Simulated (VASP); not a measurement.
# Li in VASP: single point with PBE+D3(BJ)

Aim: the single point of Li with PBE+D3(BJ).

Everything below comes from runs of VASP 6.6.1. Logs are shortened: lines on timing, memory, paths and dates and some standing lists are left out, and cuts for length are marked.

**1. The cell of the first run**

The cell holds a molecule in a box, 1 atom: a = 15.000 Å, b = 15.500 Å, c = 16.000 Å, α = 90.00°, β = 90.00°, γ = 90.00°.

**2. Single point, PBE+D3(BJ), collinear spin**

The input, INCAR:

```
SYSTEM = Li
  ALGO = Normal
  EDIFF = 1E-7
  ENCUT = 520
  GGA = PE
  ISIF = 2
  ISMEAR = 0
  ISPIN = 2
  ISYM = 0
  IVDW = 12
  LASPH = .True.
  LCHARG = .False.
  LORBIT = 11
  LREAL = .False.
  LWAVE = .False.
  MAGMOM = 1
  NBANDS = 12
  NELM = 150
  PREC = Accurate
  SIGMA = 0.005
```

The input, KPOINTS:

```
k-points
0
Gamma
  1 1 1
  0 0 0
```

The input, POSCAR:

```
Li
1.0
   15.0000000000      0.0000000000      0.0000000000
    0.0000000000     15.5000000000      0.0000000000
    0.0000000000      0.0000000000     16.0000000000
Li
1
Direct
    0.5000000000      0.5000000000      0.5000000000
```

Potentials or basis: VASP PAW PBE potentials, release 64 (Li_sv).

Launch:

```
$ cat potpaw_PBE.64/Li_sv/POTCAR > POTCAR
$ mpirun -np 1 vasp_gam > vasp.out
```

OUTCAR:

```text
SYSTEM = Li
   EDIFF = 1E-7
   ENCUT = 520
   GGA = PE
   ISIF = 2
   ISMEAR = 0
   ISPIN = 2
   ISYM = 0
   IVDW = 12
   LASPH = .True.
   LORBIT = 11
   LREAL = .False.
   NELM = 150
   PREC = Accurate
 IVDW          = 12

 ion  position               nearest neighbor table
   1  0.500  0.500  0.500-

IMPORTANT INFORMATION: All symmetrisations will be switched off!
NOSYMM: (Re-)initialisation of all symmetry stuff for point group C_1.

----------------------------------------------------------------------------------------

                                     Primitive cell

  volume of cell :    3720.0000

  direct lattice vectors                    reciprocal lattice vectors
    15.000000000  0.000000000  0.000000000     0.066666667  0.000000000  0.000000000
     0.000000000 15.500000000  0.000000000     0.000000000  0.064516129  0.000000000
     0.000000000  0.000000000 16.000000000     0.000000000  0.000000000  0.062500000

  length of vectors
    15.000000000 15.500000000 16.000000000     0.066666667  0.064516129  0.062500000

  position of ions in fractional coordinates (direct lattice)
     0.500000000  0.500000000  0.500000000

  ion indices of the primitive-cell ions
   primitive index   ion index
                 1           1

----------------------------------------------------------------------------------------

 KPOINTS: k-points

Automatic generation of k-mesh.
 Grid dimensions read from file:
 generate k-points for:    1    1    1

 Generating k-lattice:

  Cartesian coordinates                     Fractional coordinates (reciprocal lattice)
     0.066666667  0.000000000  0.000000000     1.000000000  0.000000000  0.000000000
     0.000000000  0.064516129  0.000000000     0.000000000  1.000000000  0.000000000
     0.000000000  0.000000000  0.062500000     0.000000000  0.000000000  1.000000000

  Length of vectors
     0.066666667  0.064516129  0.062500000

  Shift w.r.t. Gamma in fractional coordinates (k-lattice)
     0.000000000  0.000000000  0.000000000

 Subroutine IBZKPT returns following result:
 ===========================================

 Found      1 irreducible k-points:

 Following reciprocal coordinates:
            Coordinates               Weight
  0.000000  0.000000  0.000000      1.000000
   k-points           NKPTS =      1   k-points in BZ     NKDIM =      1   number of bands    NBANDS=     12
   number of dos      NEDOS =    301   number of ions     NIONS =      1
   total plane-waves  NPLWV = ******
   dimension x,y,z NGX =   112 NGY =  120 NGZ =  120
   dimension x,y,z NGXF=   224 NGYF=  240 NGZF=  240
   ions per type =               1
   NGX,Y,Z   is equivalent  to a cutoff of  12.41, 12.87, 12.47 a.u.
   NGXF,Y,Z  is equivalent  to a cutoff of  24.83, 25.74, 24.94 a.u.
 SYSTEM =  Li
   PREC   = accura    normal or accurate (medium, high low for compatibility)
   ISTART =      0    job   : 0-new  1-cont  2-samecut
   ICHARG =      2    charge: 1-file 2-atom 10-const
   ISPIN  =      2    spin polarized calculation?
   LNONCOLLINEAR =      F non collinear calculations
   LSORBIT =      F    spin-orbit coupling
   LASPH  =      T    aspherical Exc in radial PAW
   ENCUT  =  520.0 eV  38.22 Ry    6.18 a.u.  27.89 28.82 29.75*2*pi/ulx,y,z
   NELM   =    150;   NELMIN=  2; NELMDL= -5     # of ELM steps
   EDIFF  = 0.1E-06   stopping-criterion for ELM
   LREAL  =      F    real-space projection
   EDIFFG = 0.1E-05   stopping-criterion for IOM
   NSW    =      0    number of steps for IOM
   IBRION =     -1    ionic relax: 0-MD 1-quasi-New 2-CG
   NFREE  =      0    steps in history (QN), initial steepest desc. (CG)
   ISIF   =      2    stress and relaxation
   ISYM   =      0    0-nonsym 1-usesym 2-fastsym
   POTIM  = 0.5000    time-step for ionic-motion
   TEBEG  =    0.0;   TEEND  =   0.0 temperature during run
   PSTRESS=    0.0 pullay stress
   NELECT =       3.0000    total number of electrons
   NUPDOWN=      -1.0000    fix difference up-down
   EMIN   =  10.00;   EMAX   =-10.00  energy-range for DOS
   EFERMI =   0.00;   METHOD = LEGACY
   ISMEAR =     0;   SIGMA  =   0.01  broadening in eV -4-tet -1-fermi 0-gaus
   EFERMI_NEDOS =   21; number of points for ismear=-14 and -15
   IALGO  =     38    algorithm
   IMIX   =      4    mixing-type and parameters
     AMIX     =   0.40;   BMIX     =  1.00
     AMIX_MAG =   1.60;   BMIX_MAG =  1.00
  volume/ion in A,a.u.               =    3720.00     25103.80
  Fermi-wavevector in a.u.,A,eV,Ry     =   0.152382  0.287961  0.315932  0.023220
  Thomas-Fermi vector in A             =   0.832379
   LORBIT       =     11    0 simple, 1 ext, 2 COOP (PROOUT), +10 PAW based schemes
   GGA     = PE    functional components
   LHFCALC =     F    Hartree Fock is set to
   AEXX    =    0.0000 exact exchange contribution
   IVDW    =    12    specifies the selected vdW correction
   LEPSILON=     F    determine dielectric tensor
   LRPA    =     F    only Hartree local field effects (RPA)
 spin polarized calculation
 Gauss-broadening in eV      SIGMA  =   0.01
  energy-cutoff  :      520.00
  volume of cell :     3720.00
 maximum number of plane-waves:     50071
 NGX is ok and might be reduce to   112

 number of electron       2.9999996 magnetization       1.0000001

 Free energy of the ion-electron system (eV)
  ---------------------------------------------------
  ext. energy  EPLUGINS =         0.00000000
  ---------------------------------------------------
  free energy    TOTEN  =        -0.29799831 eV

  energy without entropy =       -0.29799831  energy(sigma->0) =       -0.29799831

 E-fermi :  -3.0177     XC(G=0):  -0.1979

 val. band max:       -3.1841599255   @ k =   0.0000   0.0000   0.0000
 cond. band min:      -1.3091969086   @ k =   0.0000   0.0000   0.0000
 fundamental gap:      1.8749630169
 Fermi energy:        -3.0176558904

 spin component 1

 k-point     1 :       0.0000    0.0000    0.0000
  band No.  band energies     occupation
      1     -51.7202      1.00000
      2      -3.1842      1.00000
      3      -1.3092      0.00000
      4      -1.3085      0.00000
      5      -1.3076      0.00000
      6      -0.2317      0.00000
      7       0.2888      0.00000
      8       0.3004      0.00000
      9       0.4145      0.00000
     10       0.4517      0.00000
     11       0.4932      0.00000
     12       0.5425      0.00000
 Fermi energy:        -3.0176558904

 spin component 2

 k-point     1 :       0.0000    0.0000    0.0000
  band No.  band energies     occupation
      1     -51.4938      1.00000
      2      -0.0695      0.00000
      3       0.2080      0.00000
      4       0.6458      0.00000
      5       0.6506      0.00000
      6       0.6832      0.00000
      7       0.6992      0.00000
      8       0.7261      0.00000
      9       0.9248      0.00000
     10       1.2669      0.00000
     11       1.2690      0.00000
     12       1.2798      0.00000

------------------------ aborting loop because EDIFF is reached ----------------------------------------

 Edisp (eV)   -0.00022

 E8    (eV) :    -0.0000

  FORCE on cell =-STRESS in cart. coord.  units (eV):
  Direction    XX          YY          ZZ          XY          YZ          ZX
  --------------------------------------------------------------------------------------
  -------------------------------------------------------------------------------------
  Total      -0.01725    -0.01793    -0.01676     0.00000     0.00000     0.00000
  in kB      -0.00743    -0.00772    -0.00722     0.00000     0.00000     0.00000
  external pressure =       -0.01 kB  Pullay stress =        0.00 kB

 VOLUME and BASIS-vectors are now :
 -----------------------------------------------------------------------------
  energy-cutoff  :      520.00
  volume of cell :     3720.00
      direct lattice vectors                 reciprocal lattice vectors
    15.000000000  0.000000000  0.000000000     0.066666667  0.000000000  0.000000000
     0.000000000 15.500000000  0.000000000     0.000000000  0.064516129  0.000000000
     0.000000000  0.000000000 16.000000000     0.000000000  0.000000000  0.062500000

 POSITION                                       TOTAL-FORCE (eV/Angst)
 -----------------------------------------------------------------------------------
      7.50000      7.75000      8.00000         0.000001     -0.000001     -0.000001
 -----------------------------------------------------------------------------------
    total drift:                                0.000001     -0.000001     -0.000001

  FREE ENERGIE OF THE ION-ELECTRON SYSTEM (eV)
  ---------------------------------------------------
  free  energy   TOTEN  =        -0.2982136684 eV

  energy  without entropy=       -0.2982136684  energy(sigma->0) =       -0.29821367

 total charge

# of ion       s       p       d       tot
------------------------------------------
    1        2.037   0.000   0.000   2.037

 magnetization (x)

# of ion       s       p       d       tot
------------------------------------------
    1        0.057   0.000   0.000   0.057
```

Run time: 16 min. Hardware: 1 thread of AMD EPYC 7R43 (Zen 3), shared host; peak memory 3.4 GiB.

Results:

```yaml
Free_energy: -0.2982 eV
Gap_between_the_frontier_levels: 1.88 eV
Net_moment: 1.00 μB per cell
Site_moments: Li +0.06 μB
Valence_electrons_inside_the_program's_atomic_spheres: Li 2.04
Dispersion_energy_per_atom: 0.000 eV
```

Levels at points of the mesh, in eV from the valence-band top:
Spin up:
| k point | band 1 | band 2 | band 3 | band 4 | band 5 | band 6 | band 7 |
| --- | --- | --- | --- | --- | --- | --- | --- |
| (0.00, 0.00, 0.00) | -48.54 | 0.00 | 1.88 | 1.88 | 1.88 | 2.95 | 3.47 |
Spin down:
| k point | band 1 | band 2 | band 3 | band 4 | band 5 |
| --- | --- | --- | --- | --- | --- |
| (0.00, 0.00, 0.00) | -48.31 | 3.11 | 3.39 | 3.83 | 3.83 |

Caveat: the cutoff is under 1.25 times the usual one of these potentials, so pressure, stress and relaxed cells hold a basis-set (Pulay) error.
